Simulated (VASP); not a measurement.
# SiO2 (P1) in VASP: notebook

The runs below take SiO2 through single point, with PBE.

Program: VASP 6.6.1. These are calculated values, not measurements. Logs are shortened: lines on timing, memory, paths and dates and some standing lists are left out, and cuts for length are marked.

**1. The cell of the first run**

The typed cell holds 6 atoms: a = 5.123 Å, b = 5.123 Å, c = 5.123 Å, α = 121.24°, β = 121.24°, γ = 87.87°.

**2. Single point, PBE (atom 3 (O) moved -0.600 Å towards its neighbour atom 1 (Si) at 1.626 Å)**

The input, INCAR:

```
SYSTEM = SiO2
PREC = Accurate
ENCUT = 600
EDIFF = 1E-6
ISMEAR = 0
SIGMA = 0.05
LREAL = .False.
LASPH = .True.
NELM = 120
ALGO = Normal
ISIF = 2
LWAVE = .False.
LCHARG = .False.
GGA = PE
NBANDS = 25
GGA_COMPAT = .False.
```

The input, KPOINTS:

```
regular mesh
0
Gamma
  6 6 6
  0 0 0
```

The input, POSCAR:

```
SiO2
1.0
   -2.5133693064      2.5133693064      3.6893905427
    2.5133693064     -2.5133693064      3.6893905427
    2.5133693064      2.5133693064     -3.6893905427
Si O
2 4
Direct
    0.0000000000      0.0000000000      0.0000000000
    0.7500000000      0.2500000000      0.5000000000
    0.9548383759      0.4866243257      0.7837131511
    0.3750000000      0.2170112748      0.3420112748
    0.7829887252      0.1250000000      0.1579887252
    0.8750000000      0.0329887252      0.6579887252
```

Potentials or basis: VASP PAW PBE potentials, release 64 (Si, O).

Started as:

```console
$ cat potpaw_PBE.64/Si/POTCAR potpaw_PBE.64/O/POTCAR > POTCAR
$ mpirun -np 1 vasp_std > vasp.out
```

OUTCAR:

```text
SYSTEM = SiO2
   PREC = Accurate
   ENCUT = 600
   EDIFF = 1E-6
   ISMEAR = 0
   LREAL = .False.
   LASPH = .True.
   NELM = 120
   ISIF = 2
   GGA = PE

 ion  position               nearest neighbor table
   1  0.000  0.000  0.000-   5 1.63   6 1.63   4 1.63   3 2.23   2 3.12   2 3.12   2 3.12   2 3.12

   2  0.750  0.250  0.500-   3 1.17   4 1.63   5 1.63   6 1.63   1 3.12   1 3.12   1 3.12   1 3.12

   3  0.955  0.487  0.784-   2 1.17   1 2.23
   4  0.375  0.217  0.342-   2 1.63   1 1.63
   5  0.783  0.125  0.158-   1 1.63   2 1.63
   6  0.875  0.033  0.658-   1 1.63   2 1.63

 -----------------------------------------------------------------------------
|                                                                             |
|           W    W    AA    RRRRR   N    N  II  N    N   GGGG   !!!           |
|           W    W   A  A   R    R  NN   N  II  NN   N  G    G  !!!           |
|           W    W  A    A  R    R  N N  N  II  N N  N  G       !!!           |
|           W WW W  AAAAAA  RRRRR   N  N N  II  N  N N  G  GGG   !            |
|           WW  WW  A    A  R   R   N   NN  II  N   NN  G    G                |
|           W    W  A    A  R    R  N    N  II  N    N   GGGG   !!!           |
|                                                                             |
|     The distance between some ions is very small. Please check the          |
|     nearest-neighbor list in the OUTCAR file.                               |
|     I HOPE YOU KNOW WHAT YOU ARE DOING!                                     |
|                                                                             |
 -----------------------------------------------------------------------------

  LATTYP: Found a body centered tetragonal cell.
 ALAT       =     5.0267386128
 C/A-ratio  =     1.4679062616

  Lattice vectors:

 A1 = (  -2.5133693064,   2.5133693064,   3.6893905427)
 A2 = (   2.5133693064,  -2.5133693064,   3.6893905427)
 A3 = (   2.5133693064,   2.5133693064,  -3.6893905427)

Analysis of symmetry for initial positions (statically):
=====================================================================
 Subroutine PRICEL returns:
 Original cell was already a primitive cell.

 Routine SETGRP: Setting up the symmetry group for a
 body centered tetragonal supercell.

 Subroutine GETGRP returns: Found  1 space group operations
 (whereof  1 operations were pure point group operations)
 out of a pool of 16 trial point group operations.

The static configuration has the point symmetry C_1 .

Analysis of symmetry for dynamics (positions and initial velocities):
=====================================================================
 Subroutine PRICEL returns:
 Original cell was already a primitive cell.

 Routine SETGRP: Setting up the symmetry group for a
 body centered tetragonal supercell.

 Subroutine GETGRP returns: Found  1 space group operations
 (whereof  1 operations were pure point group operations)
 out of a pool of 16 trial point group operations.

The dynamic configuration has the point symmetry C_1 .

 Subroutine INISYM returns: Found  1 space group operations
 (whereof  1 operations are pure point group operations),
 and found     1 'primitive' translations

----------------------------------------------------------------------------------------

                                     Primitive cell

  volume of cell :      93.2239

  direct lattice vectors                    reciprocal lattice vectors
    -2.513369306  2.513369306  3.689390543     0.000000000  0.198936145  0.135523739
     2.513369306 -2.513369306  3.689390543     0.198936145  0.000000000  0.135523739
     2.513369306  2.513369306 -3.689390543     0.198936145  0.198936145  0.000000000

  length of vectors
     5.123051153  5.123051153  5.123051153     0.240712013  0.240712013  0.281338194

  position of ions in fractional coordinates (direct lattice)
     0.000000000  0.000000000  0.000000000
     0.750000000  0.250000000  0.500000000
     0.954838376  0.486624326  0.783713151
     0.375000000  0.217011275  0.342011275
     0.782988725  0.125000000  0.157988725
     0.875000000  0.032988725  0.657988725

  ion indices of the primitive-cell ions
   primitive index   ion index
                 1           1
                 2           2
                 3           3
                 4           4
                 5           5
                 6           6

----------------------------------------------------------------------------------------

 KPOINTS: regular mesh

Automatic generation of k-mesh.
 Grid dimensions read from file:
 generate k-points for:    6    6    6

 Generating k-lattice:

  Cartesian coordinates                     Fractional coordinates (reciprocal lattice)
     0.000000000  0.033156024  0.022587290     0.166666667 -0.000000000  0.000000000
     0.033156024  0.000000000  0.022587290    -0.000000000  0.166666667  0.000000000
     0.033156024  0.033156024  0.000000000     0.000000000  0.000000000  0.166666667

  Length of vectors
     0.040118669  0.040118669  0.046889699

  Shift w.r.t. Gamma in fractional coordinates (k-lattice)
     0.000000000  0.000000000  0.000000000

 Subroutine IBZKPT returns following result:
 ===========================================

 Found    112 irreducible k-points:

 Following reciprocal coordinates:
            Coordinates               Weight
  0.000000  0.000000  0.000000      1.000000
  0.166667 -0.000000  0.000000      2.000000
 -0.000000  0.166667  0.000000      2.000000
 -0.000000  0.166667 -0.166667      2.000000
  0.166667 -0.000000 -0.166667      2.000000
  0.333333 -0.000000  0.000000      2.000000
[... 16 lines left out ...]
  0.500000 -0.000000  0.166667      2.000000
 -0.333333 -0.166667  0.500000      2.000000
 [... further k-points ...]
   k-points           NKPTS =    112   k-points in BZ     NKDIM =    112   number of bands    NBANDS=     25
   number of dos      NEDOS =    301   number of ions     NIONS =      6
   total plane-waves  NPLWV =  74088
   dimension x,y,z NGX =    42 NGY =   42 NGZ =   42
   dimension x,y,z NGXF=    84 NGYF=   84 NGZF=   84
   ions per type =               2   4
   NGX,Y,Z   is equivalent  to a cutoff of  13.63, 13.63, 13.63 a.u.
   NGXF,Y,Z  is equivalent  to a cutoff of  27.26, 27.26, 27.26 a.u.
 SYSTEM =  SiO2
   PREC   = accura    normal or accurate (medium, high low for compatibility)
   ISTART =      0    job   : 0-new  1-cont  2-samecut
   ICHARG =      2    charge: 1-file 2-atom 10-const
   ISPIN  =      1    spin polarized calculation?
   LNONCOLLINEAR =      F non collinear calculations
   LSORBIT =      F    spin-orbit coupling
   LASPH  =      T    aspherical Exc in radial PAW
   ENCUT  =  600.0 eV  44.10 Ry    6.64 a.u.  10.23 10.23 10.23*2*pi/ulx,y,z
   NELM   =    120;   NELMIN=  2; NELMDL= -5     # of ELM steps
   EDIFF  = 0.1E-05   stopping-criterion for ELM
   LREAL  =      F    real-space projection
   EDIFFG = 0.1E-04   stopping-criterion for IOM
   NSW    =      0    number of steps for IOM
   IBRION =     -1    ionic relax: 0-MD 1-quasi-New 2-CG
   NFREE  =      0    steps in history (QN), initial steepest desc. (CG)
   ISIF   =      2    stress and relaxation
   ISYM   =      2    0-nonsym 1-usesym 2-fastsym
   POTIM  = 0.5000    time-step for ionic-motion
   TEBEG  =    0.0;   TEEND  =   0.0 temperature during run
   PSTRESS=    0.0 pullay stress
   NELECT =      32.0000    total number of electrons
   NUPDOWN=      -1.0000    fix difference up-down
   EMIN   =  10.00;   EMAX   =-10.00  energy-range for DOS
   EFERMI =   0.00;   METHOD = LEGACY
   ISMEAR =     0;   SIGMA  =   0.05  broadening in eV -4-tet -1-fermi 0-gaus
   EFERMI_NEDOS =   21; number of points for ismear=-14 and -15
   IALGO  =     38    algorithm
   IMIX   =      4    mixing-type and parameters
     AMIX     =   0.40;   BMIX     =  1.00
     AMIX_MAG =   1.60;   BMIX_MAG =  1.00
  volume/ion in A,a.u.               =      15.54       104.85
  Fermi-wavevector in a.u.,A,eV,Ry     =   1.146258  2.166114 17.876798  1.313908
  Thomas-Fermi vector in A             =   2.282943
   LORBIT       =      0    0 simple, 1 ext, 2 COOP (PROOUT), +10 PAW based schemes
   GGA     = PE    functional components
   LHFCALC =     F    Hartree Fock is set to
   AEXX    =    0.0000 exact exchange contribution
   IVDW    =     0    specifies the selected vdW correction
   LEPSILON=     F    determine dielectric tensor
   LRPA    =     F    only Hartree local field effects (RPA)
 non-spin polarized calculation
 Gauss-broadening in eV      SIGMA  =   0.05
  energy-cutoff  :      600.00
  volume of cell :       93.22
 maximum number of plane-waves:      3126
 NGX is ok and might be reduce to    42
   NGX = 21   NGY = 21   NGZ = 21

 number of electron      32.0000002 magnetization

 Free energy of the ion-electron system (eV)
  ---------------------------------------------------
  ext. energy  EPLUGINS =         0.00000000
  ---------------------------------------------------
  free energy    TOTEN  =       -36.79585421 eV

  energy without entropy =      -36.79585421  energy(sigma->0) =      -36.79585421

 E-fermi :   0.1964     XC(G=0):  -7.9674

 val. band max:       -0.1031885562   @ k =   0.0000   0.0000   0.0000
 cond. band min:       3.7038366185   @ k =   0.0000   0.0000   0.0000
 fundamental gap:      3.8070251747
 Fermi energy:         0.1963509068

 k-point     1 :       0.0000    0.0000    0.0000
  band No.  band energies     occupation
      1     -20.1553      2.00000
      2     -18.2768      2.00000
      3     -17.8806      2.00000
      4     -17.3634      2.00000
      5      -9.2330      2.00000
      6      -6.4893      2.00000
[... 17 lines left out ...]
     24      12.1547      0.00000
     25      12.6507      0.00000

 k-point     2 :       0.1667   -0.0000    0.0000
  band No.  band energies     occupation
      1     -20.0957      2.00000
      2     -18.3564      2.00000
      3     -17.9109      2.00000
      4     -17.3559      2.00000
      5      -9.0608      2.00000
      6      -6.5492      2.00000
[... 17 lines left out ...]
     24      12.2023      0.00000
     25      12.8468      0.00000
[... 586 lines left out ...]
     24      11.8981      0.00000
     25      12.8376      0.00000

 k-point    24 :      -0.3333   -0.1667    0.5000
  band No.  band energies     occupation
      1     -19.8597      2.00000
      2     -18.6335      2.00000
      3     -18.0342      2.00000
      4     -17.3340      2.00000
      5      -8.2177      2.00000
      6      -6.8794      2.00000
[... 17 lines left out ...]
     24      12.3560      0.00000
     25      12.5773      0.00000

 [... further k-points ...]
[... 5 lines left out ...]
  --------------------------------------------------------------------------------------
  -------------------------------------------------------------------------------------
  Total       27.8338611     17.0014112     16.5275398     23.0958311     16.2492782     20.8804070
  in kB      478.3621431    292.1919980    284.0478835    396.9327571    279.2655863    358.8577311
  external PRESSURE =     351.5340082 kB  Pullay stress =       0.0000000 kB

 VOLUME and BASIS-vectors are now :
 -----------------------------------------------------------------------------
  energy-cutoff  :      600.00
  volume of cell :       93.22
      direct lattice vectors                 reciprocal lattice vectors
    -2.513369306  2.513369306  3.689390543     0.000000000  0.198936145  0.135523739
     2.513369306 -2.513369306  3.689390543     0.198936145  0.000000000  0.135523739
     2.513369306  2.513369306 -3.689390543     0.198936145  0.198936145  0.000000000

 POSITION                                       TOTAL-FORCE (eV/Angst)
 -----------------------------------------------------------------------------------
      0.00000      0.00000      0.00000        -0.437346     -0.626060      0.109346
     -0.00000      2.51337      1.84470       -34.735272    -25.754961    -25.421460
      0.79297      3.14656      2.42669        41.213261     25.299900     30.435918
      0.46252      1.25668      0.92235        -0.664279     -0.957857     -1.132697
     -1.25668      2.05085      2.76704        -2.504187     -0.431231      0.232850
     -0.46252      3.77005      0.92235        -2.872177      2.470209     -4.223956
 -----------------------------------------------------------------------------------
    total drift:                                0.000461      0.000380      0.000468

  FREE ENERGIE OF THE ION-ELECTRON SYSTEM (eV)
  ---------------------------------------------------
  free  energy   TOTEN  =       -36.7958542142 eV

  energy  without entropy=      -36.7958542142  energy(sigma->0) =      -36.79585421
```

Run time: 9.6 min. Hardware: 1 thread of Oxide Virtual Turin-like, shared host; peak memory 0.37 GiB.

What came out:

```yaml
Free_energy: -36.7959 eV
Pressure: 35.2 GPa
Largest_force: 57.140 eV/Å
Band_gap_on_the_k_mesh: 3.81 eV
```

Forces on the atoms (eV/Å):
```
Si   -0.437  -0.626   0.109
Si  -34.735 -25.755 -25.421
O    41.213  25.300  30.436
O    -0.664  -0.958  -1.133
O    -2.504  -0.431   0.233
O    -2.872   2.470  -4.224
```

Levels at points of the mesh, in eV from the valence-band top:
```csv
k point,band 13,band 14,band 15,band 16,band 17,band 18,band 19,band 20
"(0.00, 0.00, 0.00)",-2.07,-1.17,-0.76,0.00,3.81,6.92,8.25,9.39
"(0.50, 0.00, 0.00)",-2.17,-1.40,-0.90,-0.03,4.51,7.11,8.55,9.07
"(0.00, 0.50, 0.00)",-2.14,-1.21,-0.81,-0.37,4.99,7.81,8.08,8.96
"(0.00, 0.50, 0.50)",-2.06,-1.37,-1.26,-0.74,5.03,8.03,8.52,8.83
"(0.50, 0.00, 0.50)",-2.22,-1.58,-0.95,-0.09,4.49,7.43,8.67,8.94
"(0.50, 0.50, 0.00)",-2.12,-1.48,-0.92,-0.60,5.29,8.07,8.81,9.24
"(0.00, 0.00, 0.50)",-1.90,-1.42,-0.73,-0.08,4.53,7.22,8.44,9.06
"(0.50, 0.50, 0.50)",-2.30,-1.62,-1.03,-0.58,5.33,7.38,8.40,9.40
```

Caveat: the cell differs from its parent crystal (atom 3 (O) moved -0.600 Å towards its neighbour atom 1 (Si) at 1.626 Å); atoms lie so close that the PAW spheres overlap strongly, which falsifies energies and pressures; the stress differs along the axes, from 28 to 48 GPa; forces of over 1 eV/Å act on the atoms, so gaps and moduli don't describe the material at rest. A k mesh can miss the band edges.

(Part 1 of 2 ends here.)
